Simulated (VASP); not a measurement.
# Al36SiN35 (a cell with a defect) in VASP: notebook

Runs on Al36SiN35 (a cell with a defect). Level: PBE. Tasks: single point.

All numbers are computed with VASP 6.6.1; they aren't measurements. Logs are shortened: lines on timing, memory, paths and dates and some standing lists are left out, and cuts for length are marked.

## 1. The cell of the first run

The cell holds a defect, 72 atoms: a = 9.389 Å, b = 9.389 Å, c = 10.035 Å, α = 90.00°, β = 90.00°, γ = 120.00°.

## 2. Single point, PBE

File INCAR:

```
SYSTEM = Al36SiN35
  PREC = Accurate
  ENCUT = 520
  EDIFF = 1E-6
  ISMEAR = -1
  SIGMA = 0.01
  LREAL = Auto
  LASPH = .True.
  NELM = 80
  ALGO = Normal
  ISIF = 2
  LWAVE = .False.
  LCHARG = .False.
  GGA = PE
  NELECT = 286.0
  NBANDS = 186
```

File KPOINTS:

```
Automatic mesh
0
Gamma
  1 1 1
  0.25 0.25 0.25
```

File POSCAR:

```
Al36SiN35
1.0
    9.3892708692      0.0000000883      0.0000000000
   -4.6946355111      8.1313470516      0.0000000000
    0.0000000000      0.0000000000     10.0348065900
Al N Si
36 35 1
Direct
    0.2232826838      0.1093571770      0.2489102251
    0.1085607678      0.2232505889      0.5009630043
    0.2174023266      0.1100274522      0.7490342619
    0.1104144079      0.2202330338      1.0027869940
    0.2232809602      0.4412550511      0.2557539380
    0.1076657899      0.5581185727      0.5015986991
    0.2165284642      0.4427269971      0.7565704999
    0.1128922305      0.5554429676      1.0030735372
    0.2235422721      0.7770797375      0.2503819792
    0.1110452045      0.8894725771      0.5002690164
    0.2221093777      0.7784912912      0.7520128275
    0.1122522668      0.8883489335      1.0004705398
    0.5554818366      0.1076781430      0.2492893874
    0.4231691429      0.1989113837      0.5021403251
    0.5575159686      0.1107440819      0.7477769399
    0.4374322131      0.2055173267      0.9871559252
    0.5698648632      0.4306180327      0.1769826993
    0.4252364404      0.5751377653      0.5226161185
    0.5547264983      0.4458760659      0.7494498992
    0.4438125916      0.5566057015      0.9970497387
    0.5593360327      0.7772907211      0.2556950524
    0.4423620648      0.8927343297      0.5016181647
    0.5578236165      0.7839257181      0.7565852242
    0.4450611071      0.8876515985      1.0030312812
    0.8897568187      0.1107500109      0.2517025282
    0.7758272417      0.2246425384      0.4986689947
    0.8882463744      0.1121549374      0.7505984114
    0.7789463247      0.2214958716      1.0000290553
    0.8928534271      0.4450061451      0.2492708281
    0.8016427311      0.5772777965      0.5022650170
    0.8898490526      0.4430341954      0.7478579610
    0.7950116070      0.5630808197      0.9870957244
    0.8912437330      0.7772393111      0.2489268753
    0.7771795228      0.8917827253      0.5009716559
    0.8905389561      0.7831353032      0.7491025824
    0.7803383469      0.8901297906      1.0028371800
    0.2100820805      0.1040466085      0.4392048008
    0.1129194733      0.2212275133      0.1927267381
    0.2175966117      0.1084190410      0.9369446779
    0.1102564974      0.2236321160      0.6915428445
    0.2136301414      0.4466474080      0.4450673516
    0.1165705860      0.5542953483      0.1925312795
    0.2224067073      0.4430228710      0.9461785398
    0.1118371693      0.5571429350      0.6915537039
    0.2213096367      0.7792267876      0.4413498766
    0.1129387186      0.8876429945      0.1895516491
    0.2232624709      0.7773015562      0.9420496930
    0.1117638037      0.8888046452      0.6899423475
    0.5523554315      0.1111973767      0.4403979801
    0.4385109333      0.2029223904      0.1739660836
    0.5585112646      0.1068248864      0.9360834483
    0.4432970743      0.2225379499      0.6925148443
    0.4528342455      0.5477775193      0.2028356612
    0.5584880625      0.4420485751      0.9516779096
    0.4411668084      0.5593304255      0.7071542757
    0.5537927504      0.7866850567      0.4450062544
    0.4463245867      0.8840215168      0.1924516145
    0.5575016983      0.7781650478      0.9462755656
    0.4435572548      0.8887741389      0.6916236473
    0.8866243390      0.1137580301      0.4411816888
    0.7785448491      0.2218790620      0.1909243858
    0.8894657709      0.1110222815      0.9415051580
    0.7778140482      0.2227314465      0.6884730880
    0.8893539353      0.4480305989      0.4402897259
    0.7975927668      0.5619732022      0.1739200629
    0.8936635868      0.4419544027      0.9361876555
    0.7780723625      0.5572663201      0.6927289217
    0.8964951021      0.7903680256      0.4392214879
    0.7793697511      0.8876043548      0.1927677390
    0.8921753064      0.7829992359      0.9370227274
    0.7768036419      0.8901267093      0.6915588578
    0.5434120647      0.4572983396      0.4048378914
```

Potentials or basis: VASP PAW PBE potentials, release 64 (Al, N, Si).

Launch:

```console
> cat potpaw_PBE.64/Al/POTCAR potpaw_PBE.64/N/POTCAR potpaw_PBE.64/Si/POTCAR > POTCAR
> mpirun -np 1 vasp_std > vasp.out
```

OUTCAR:

```text
SYSTEM = Al36SiN35
   PREC = Accurate
   ENCUT = 520
   EDIFF = 1E-6
   ISMEAR = -1
   LREAL = Auto
   LASPH = .True.
   NELM = 80
   ISIF = 2
   GGA = PE
   NELECT = 286.0

 ion  position               nearest neighbor table
   1  0.223  0.109  0.249-  38 1.89  46 1.90  50 1.91  37 1.91  14 3.02   4 3.07  12 3.07  10 3.09
                             5 3.12  33 3.12   9 3.12  13 3.13  25 3.14   2 3.14  16 3.15  17 3.22
   2  0.109  0.223  0.501-  37 1.90  60 1.90  41 1.90  40 1.91   5 3.03  25 3.07  14 3.07   3 3.08
                            27 3.08  34 3.11   7 3.12  26 3.13   1 3.14  10 3.15   6 3.15  18 3.16
   3  0.217  0.110  0.749-  40 1.89  39 1.89  48 1.89  52 1.92  16 2.99  14 2.99  35 3.07  10 3.07
                             2 3.08   4 3.10  27 3.10  12 3.10   7 3.13  11 3.14  19 3.16  15 3.19
   4  0.110  0.220  0.003-  43 1.90  62 1.90  39 1.90  38 1.91   7 3.06   1 3.07  25 3.08   3 3.10
                            36 3.10  27 3.11   5 3.11  28 3.12  12 3.12   8 3.14  20 3.14  16 3.15
   5  0.223  0.441  0.256-  42 1.90  38 1.90  41 1.90  53 1.94   2 3.03   6 3.11   4 3.11   1 3.12
                            25 3.12  29 3.12   8 3.12   9 3.15  21 3.16  20 3.16  18 3.16
   6  0.108  0.558  0.502-  41 1.86  64 1.88  45 1.90  44 1.91  18 2.91  30 2.97  31 3.04  29 3.08
                            11 3.09   9 3.09  10 3.10   5 3.11  26 3.12   7 3.14  22 3.14   2 3.15
   7  0.217  0.443  0.757-  55 1.89  40 1.90  44 1.90  43 1.90  18 2.91   8 3.04  20 3.04   4 3.06
                            31 3.07  27 3.09   2 3.12  11 3.13   3 3.13   6 3.14  19 3.16  23 3.20
   8  0.113  0.555  0.003-  43 1.89  42 1.90  47 1.91  66 1.91  32 3.03   7 3.04  29 3.05   9 3.07
                            20 3.10  11 3.10  24 3.12   5 3.12  12 3.13  28 3.14   4 3.14  31 3.14
   9  0.224  0.777  0.250-  46 1.90  42 1.90  57 1.90  45 1.92  24 3.07   8 3.07  22 3.09   6 3.09
                            12 3.09  10 3.10  13 3.11  29 3.11  33 3.12   1 3.12  21 3.15   5 3.15
  10  0.111  0.889  0.500-  68 1.85  37 1.85  45 1.89  48 1.90  14 2.92  30 2.92   3 3.07  35 3.07
                            33 3.09   1 3.09   6 3.10  22 3.10   9 3.10  11 3.11  34 3.15   2 3.15
  11  0.222  0.778  0.752-  48 1.90  44 1.90  59 1.90  47 1.91  12 3.07  22 3.09   6 3.09  24 3.10
                             8 3.10  10 3.11   7 3.13  23 3.13  15 3.13  31 3.14   3 3.14  35 3.14
  12  0.112  0.888  0.000-  46 1.90  47 1.90  70 1.90  39 1.90  16 3.02  32 3.02  11 3.07   1 3.07
                            33 3.07   9 3.09  35 3.10   3 3.10   4 3.12  36 3.12  24 3.13   8 3.13
  13  0.555  0.108  0.249-  50 1.89  57 1.91  61 1.91  49 1.92  24 3.05  17 3.05  22 3.08  26 3.08
                            28 3.09   9 3.11  21 3.12  25 3.12   1 3.13  14 3.13  16 3.16  29 3.17
  14  0.423  0.199  0.502-  37 1.85  49 1.88  52 1.92  72 2.32  10 2.92  22 2.97   3 2.99   1 3.02
                            15 3.07   2 3.07  13 3.13  19 3.19  26 3.20
  15  0.558  0.111  0.748-  63 1.89  51 1.89  59 1.89  52 1.92  16 2.97  22 3.04  14 3.07  26 3.07
                            23 3.07  27 3.10  28 3.11  31 3.12  11 3.13  24 3.14  19 3.16   3 3.19
  16  0.437  0.206  0.987-  39 1.86  51 1.86  50 1.87  54 1.96  17 2.65  15 2.97   3 2.99  12 3.02
                            24 3.03  19 3.08  28 3.14   4 3.15   1 3.15  13 3.16  20 3.27  32 3.36
  17  0.570  0.431  0.177-  50 1.86  65 1.86  53 1.92  54 2.27  72 2.33  16 2.65  32 2.65  20 2.73
                            13 3.05  29 3.05   1 3.22  33 3.22
  18  0.425  0.575  0.523-  55 1.87  56 1.90  41 1.90  72 2.25   7 2.91  23 2.91  22 2.91   6 2.91
                            19 3.10   5 3.16  21 3.16   2 3.16  34 3.16
  19  0.555  0.446  0.749-  55 1.89  67 1.90  52 1.90  54 2.03  20 3.07  32 3.08  16 3.08  18 3.10
                            35 3.16  15 3.16  31 3.16   3 3.16  23 3.16   7 3.16  30 3.19  14 3.19
  20  0.444  0.557  0.997-  43 1.87  58 1.87  54 1.92  53 2.07  17 2.73   7 3.04  23 3.04  19 3.07
                             8 3.10  24 3.10   4 3.14  36 3.15   5 3.16  21 3.16  16 3.27  32 3.27
  21  0.559  0.777  0.256-  57 1.90  69 1.90  56 1.90  53 1.94  34 3.03  22 3.11  36 3.11  25 3.12
                            33 3.12  13 3.12  24 3.12   9 3.15   5 3.16  20 3.16  18 3.16
  22  0.442  0.893  0.502-  56 1.86  49 1.88  45 1.90  59 1.91  18 2.91  14 2.97  15 3.04  13 3.08
                            11 3.09   9 3.09  10 3.10  21 3.11  26 3.12  23 3.14   6 3.14  34 3.15
  23  0.558  0.784  0.757-  55 1.89  71 1.90  59 1.90  58 1.90  18 2.91  24 3.04  20 3.04  36 3.06
                            15 3.07  27 3.09  34 3.12  11 3.13  35 3.13  22 3.14  19 3.16   7 3.20
  24  0.445  0.888  0.003-  58 1.89  57 1.90  47 1.90  51 1.90  16 3.03  23 3.04  13 3.05   9 3.07
                            20 3.10  11 3.10   8 3.12  21 3.12  12 3.13  28 3.13  36 3.14  15 3.14
  25  0.890  0.111  0.252-  60 1.90  61 1.91  69 1.91  38 1.91   2 3.07  34 3.07  36 3.07   4 3.08
                            26 3.09  28 3.10  21 3.12   5 3.12  29 3.12  13 3.12   1 3.14  33 3.14
  26  0.776  0.225  0.499-  60 1.89  63 1.90  64 1.91  49 1.91  15 3.07  31 3.07  13 3.08  29 3.08
                            25 3.09  27 3.12   6 3.12  22 3.12   2 3.13  34 3.13  30 3.20  14 3.20
  27  0.888  0.112  0.751-  40 1.90  71 1.90  63 1.90  62 1.92  28 3.07   2 3.08  34 3.08  23 3.09
[... 308 lines left out ...]
   LNONCOLLINEAR =      F non collinear calculations
   LSORBIT =      F    spin-orbit coupling
   LASPH  =      T    aspherical Exc in radial PAW
   ENCUT  =  520.0 eV  38.22 Ry    6.18 a.u.  17.46 17.46 18.66*2*pi/ulx,y,z
   NELM   =     80;   NELMIN=  2; NELMDL= -5     # of ELM steps
   EDIFF  = 0.1E-05   stopping-criterion for ELM
   LREAL  =      T    real-space projection
   EDIFFG = 0.1E-04   stopping-criterion for IOM
   NSW    =      0    number of steps for IOM
   IBRION =     -1    ionic relax: 0-MD 1-quasi-New 2-CG
   NFREE  =      0    steps in history (QN), initial steepest desc. (CG)
   ISIF   =      2    stress and relaxation
   ISYM   =      2    0-nonsym 1-usesym 2-fastsym
   POTIM  = 0.5000    time-step for ionic-motion
   TEBEG  =    0.0;   TEEND  =   0.0 temperature during run
   PSTRESS=    0.0 pullay stress
   NELECT =     286.0000    total number of electrons
   NUPDOWN=      -1.0000    fix difference up-down
   EMIN   =  10.00;   EMAX   =-10.00  energy-range for DOS
   EFERMI =   0.00;   METHOD = LEGACY
   ISMEAR =    -1;   SIGMA  =   0.01  broadening in eV -4-tet -1-fermi 0-gaus
   EFERMI_NEDOS =   21; number of points for ismear=-14 and -15
   IALGO  =     38    algorithm
   IMIX   =      4    mixing-type and parameters
     AMIX     =   0.40;   BMIX     =  1.00
     AMIX_MAG =   1.60;   BMIX_MAG =  1.00
  volume/ion in A,a.u.               =      10.64        71.81
  Fermi-wavevector in a.u.,A,eV,Ry     =   1.178770  2.227552 18.905276  1.389499
  Thomas-Fermi vector in A             =   2.315093
   LORBIT       =      0    0 simple, 1 ext, 2 COOP (PROOUT), +10 PAW based schemes
   GGA     = PE    functional components
   LHFCALC =     F    Hartree Fock is set to
   AEXX    =    0.0000 exact exchange contribution
   IVDW    =     0    specifies the selected vdW correction
   LEPSILON=     F    determine dielectric tensor
   LRPA    =     F    only Hartree local field effects (RPA)
 non-spin polarized calculation
  energy-cutoff  :      520.00
  volume of cell :      766.13
 maximum number of plane-waves:     20622
 NGX is ok and might be reduce to    70

 number of electron     286.0000002 magnetization

 Free energy of the ion-electron system (eV)
  ---------------------------------------------------
  ext. energy  EPLUGINS =         0.00000000
  ---------------------------------------------------
  free energy    TOTEN  =      -533.11563728 eV

  energy without entropy =     -533.11563728  energy(sigma->0) =     -533.11563728

 E-fermi :   7.8689     XC(G=0): -10.8578

 val. band max:        7.5681210781   @ k =   0.5000  -0.2500   0.2500
 cond. band min:       8.1001969044   @ k =   0.2500   0.5000   0.2500
 fundamental gap:      0.5320758263
 Fermi energy:         7.8688923683

 k-point     1 :       0.2500    0.2500    0.2500
  band No.  band energies     occupation
      1      -8.7641      2.00000
      2      -8.4869      2.00000
      3      -8.4032      2.00000
      4      -8.2613      2.00000
      5      -8.0116      2.00000
      6      -7.9917      2.00000
[... 937 lines left out ...]
    154      11.9397      0.00000
    155      11.9802      0.00000
 [bands above 155 left out]

------------------------ aborting loop because EDIFF is reached ----------------------------------------

  FORCE on cell =-STRESS in cart. coord.  units (eV):
  Direction    XX          YY          ZZ          XY          YZ          ZX
  --------------------------------------------------------------------------------------
  -------------------------------------------------------------------------------------
  Total        8.5936490     10.2057073      4.0245810      1.4453057      4.4769425     -7.6918233
  in kB       17.9715204     21.3427469      8.4164292      3.0225043      9.3624330    -16.0855719
  external PRESSURE =      15.9102322 kB  Pullay stress =       0.0000000 kB

 VOLUME and BASIS-vectors are now :
 -----------------------------------------------------------------------------
  energy-cutoff  :      520.00
  volume of cell :      766.13
      direct lattice vectors                 reciprocal lattice vectors
     9.389270869  0.000000088  0.000000000     0.106504542  0.061490427  0.000000000
    -4.694635511  8.131347052  0.000000000    -0.000000001  0.122980853  0.000000000
     0.000000000  0.000000000 10.034806590     0.000000000  0.000000000  0.099653141

 POSITION                                       TOTAL-FORCE (eV/Angst)
 -----------------------------------------------------------------------------------
      1.58307      0.88922      2.49777         0.010156     -0.044423     -0.001066
     -0.02877      1.81533      5.02707        -0.051317      0.042441      0.000247
      1.52471      0.89467      7.51641         0.023967     -0.013603     -0.001218
      0.00280      1.79079      0.02797        -0.029535      0.003799      0.004715
      0.02491      3.58800      2.56644         0.018339     -0.019359      0.046065
     -1.60926      4.53826      5.03345        -0.019324     -0.002652     -0.020244
[... 64 lines left out ...]
      3.11480      7.23793      6.93966        -0.029212      0.026474     -0.001415
      2.95539      3.71845      4.06247        -0.048475      0.022525      0.105601
 -----------------------------------------------------------------------------------
    total drift:                                0.004570     -0.001912      0.038620

  FREE ENERGIE OF THE ION-ELECTRON SYSTEM (eV)
  ---------------------------------------------------
  free  energy   TOTEN  =      -533.1156372804 eV

  energy  without entropy=     -533.1156372804  energy(sigma->0) =     -533.11563728
```

Wall time 49 min (1 thread of Intel Xeon Platinum 8259CL at 2.50GHz (Skylake/Cascade Lake), shared host); peak memory 1.1 GiB.

Results:

```yaml
Free_energy: -533.1156 eV
Largest_force: 0.118 eV/Å
```

Forces on the atoms (eV/Å):
```
Al   0.010 -0.044 -0.001
Al  -0.051  0.042  0.000
Al   0.024 -0.014 -0.001
Al  -0.030  0.004  0.005
Al   0.018 -0.019  0.046
Al  -0.019 -0.003 -0.020
Al   0.023 -0.018 -0.015
Al  -0.027  0.015 -0.006
Al   0.018 -0.010  0.019
Al  -0.028  0.020 -0.017
Al   0.031 -0.013 -0.008
Al  -0.031  0.015  0.005
Al   0.033 -0.025  0.048
Al   0.018  0.007 -0.013
Al   0.024 -0.018 -0.020
Al  -0.025  0.030 -0.018
Al   0.024 -0.010 -0.099
Al  -0.001 -0.004 -0.104
Al   0.036 -0.032  0.011
Al  -0.010  0.021 -0.011
Al   0.025 -0.008  0.044
Al  -0.006  0.033 -0.018
Al   0.017 -0.009 -0.001
Al  -0.018  0.019 -0.008
Al   0.033 -0.018  0.014
Al  -0.034  0.016 -0.011
Al   0.023 -0.011 -0.004
Al  -0.022  0.011 -0.006
Al   0.034 -0.017  0.040
Al   0.009 -0.020 -0.018
Al   0.034 -0.013 -0.020
Al  -0.044  0.013 -0.009
Al   0.041  0.007 -0.006
Al  -0.062  0.028 -0.002
Al   0.026 -0.007  0.000
Al  -0.025  0.019  0.006
N    0.055 -0.030  0.018
N   -0.040  0.026 -0.018
N    0.036 -0.015 -0.001
N   -0.036  0.022  0.002
N    0.035 -0.012 -0.004
N   -0.051  0.010 -0.027
N    0.028 -0.018  0.007
N   -0.049  0.016  0.024
N    0.029 -0.019  0.004
N   -0.038  0.023  0.011
N    0.035 -0.027  0.002
N   -0.046  0.024 -0.007
N    0.048 -0.049 -0.023
N   -0.025  0.069  0.035
N    0.043 -0.022  0.010
N   -0.032  0.027  0.015
N    0.002 -0.007  0.002
N    0.053 -0.033  0.015
N   -0.040  0.022  0.004
N    0.020 -0.011  0.002
N   -0.042  0.037 -0.013
N    0.038 -0.032 -0.005
N   -0.051  0.019  0.011
N    0.048 -0.029 -0.001
N   -0.046  0.033 -0.021
N    0.038 -0.019  0.004
N   -0.037  0.025  0.017
N    0.044 -0.006 -0.004
N   -0.074 -0.012  0.044
N    0.053 -0.024 -0.001
N   -0.034  0.014 -0.003
N    0.053 -0.036  0.021
N   -0.042  0.024 -0.020
N    0.032 -0.029 -0.009
N   -0.029  0.026 -0.001
Si  -0.048  0.023  0.106
```

Caveat: the cell carries a net charge on a neutralising background, which shifts energy and pressure; the cell is charged against a uniform background, so pressure and absolute levels hang on convention.

## 3. Single point, PBE

File INCAR:

```
PREC = Accurate ; ENCUT = 520
EDIFF = 1E-7 ; ISMEAR = -1
SIGMA = 0.01 ; LREAL = Auto
LASPH = T ; NELM = 80
ALGO = Normal ; ISIF = 2
LWAVE = F ; LCHARG = T
GGA = PE ; LELF = T
LVHAR = T ; NBANDS = 186
NELECT = 286.0
```

KPOINTS is that of step 2.

POSCAR: that of step 2 with these lines changed.

```diff
@@ -2,5 +2,5 @@
 1.0
-    9.3892708692      0.0000000883      0.0000000000
-   -4.6946355111      8.1313470516      0.0000000000
-    0.0000000000      0.0000000000     10.0348065900
+    9.3892708692      0.0000000866      0.0000000000
+   -4.6946355096      8.1313470524      0.0000000000
+    0.0000000000      0.0000000000     10.0348065929
 Al N Si
```

Potentials or basis: VASP PAW PBE potentials, release 64 (Al, N, Si).

Launch:

```console
> cat potpaw_PBE.64/Al/POTCAR potpaw_PBE.64/N/POTCAR potpaw_PBE.64/Si/POTCAR > POTCAR
> mpirun -np 1 vasp_std > vasp.out
```

Run time: 59 min. Hardware: 1 thread of Intel Xeon Platinum 8259CL at 2.50GHz (Skylake/Cascade Lake), shared host; peak memory 1.1 GiB.

It converged, with:

```yaml
Free_energy: -533.1156 eV
Largest_force: 0.118 eV/Å
```

Forces in eV/Å, atoms in the order of the input:
```
Al   0.010 -0.044 -0.001
Al  -0.051  0.042  0.000
Al   0.024 -0.014 -0.001
Al  -0.030  0.004  0.005
Al   0.018 -0.019  0.046
Al  -0.019 -0.003 -0.020
Al   0.023 -0.018 -0.015
Al  -0.027  0.015 -0.006
Al   0.018 -0.010  0.019
Al  -0.028  0.020 -0.017
Al   0.031 -0.013 -0.008
Al  -0.031  0.015  0.005
Al   0.033 -0.025  0.048
Al   0.018  0.007 -0.013
Al   0.024 -0.018 -0.020
Al  -0.025  0.030 -0.018
Al   0.024 -0.010 -0.099
Al  -0.001 -0.004 -0.104
Al   0.036 -0.032  0.011
Al  -0.010  0.021 -0.011
Al   0.025 -0.008  0.044
Al  -0.006  0.033 -0.018
Al   0.017 -0.009 -0.001
Al  -0.018  0.019 -0.008
Al   0.033 -0.018  0.014
Al  -0.033  0.016 -0.011
Al   0.023 -0.011 -0.004
Al  -0.022  0.011 -0.006
Al   0.034 -0.017  0.040
Al   0.009 -0.020 -0.018
Al   0.034 -0.013 -0.020
Al  -0.044  0.013 -0.009
Al   0.041  0.007 -0.006
Al  -0.062  0.028 -0.002
Al   0.026 -0.007  0.000
Al  -0.025  0.019  0.006
N    0.055 -0.030  0.018
N   -0.040  0.026 -0.018
N    0.036 -0.015 -0.001
N   -0.036  0.022  0.002
N    0.035 -0.012 -0.004
N   -0.051  0.010 -0.027
N    0.028 -0.018  0.007
N   -0.049  0.016  0.024
N    0.029 -0.019  0.004
N   -0.038  0.023  0.011
N    0.035 -0.027  0.002
N   -0.046  0.024 -0.007
N    0.048 -0.049 -0.023
N   -0.025  0.069  0.035
N    0.043 -0.022  0.010
N   -0.032  0.027  0.015
N    0.002 -0.007  0.002
N    0.053 -0.033  0.015
N   -0.040  0.022  0.004
N    0.020 -0.011  0.002
N   -0.042  0.037 -0.013
N    0.038 -0.032 -0.005
N   -0.051  0.019  0.011
N    0.048 -0.029 -0.001
N   -0.046  0.033 -0.021
N    0.038 -0.019  0.004
N   -0.037  0.025  0.017
N    0.044 -0.006 -0.004
N   -0.074 -0.012  0.044
N    0.053 -0.024 -0.001
N   -0.034  0.014 -0.003
N    0.053 -0.036  0.021
N   -0.042  0.024 -0.020
N    0.032 -0.029 -0.009
N   -0.029  0.026 -0.001
Si  -0.048  0.023  0.106
```

Levels at points of the mesh, in eV from the Fermi level:
```csv
k point,band 139,band 140,band 141,band 142,band 143,band 144,band 145,band 146,band 147,band 148
"(0.25, 0.25, 0.25)",-2.22,-2.14,-2.05,-0.48,-0.40,0.28,3.14,3.31,3.50,3.54
```

Caveat: the cell carries a net charge on a neutralising background, which shifts energy and pressure; the cell is charged against a uniform background, so pressure and absolute levels hang on convention.
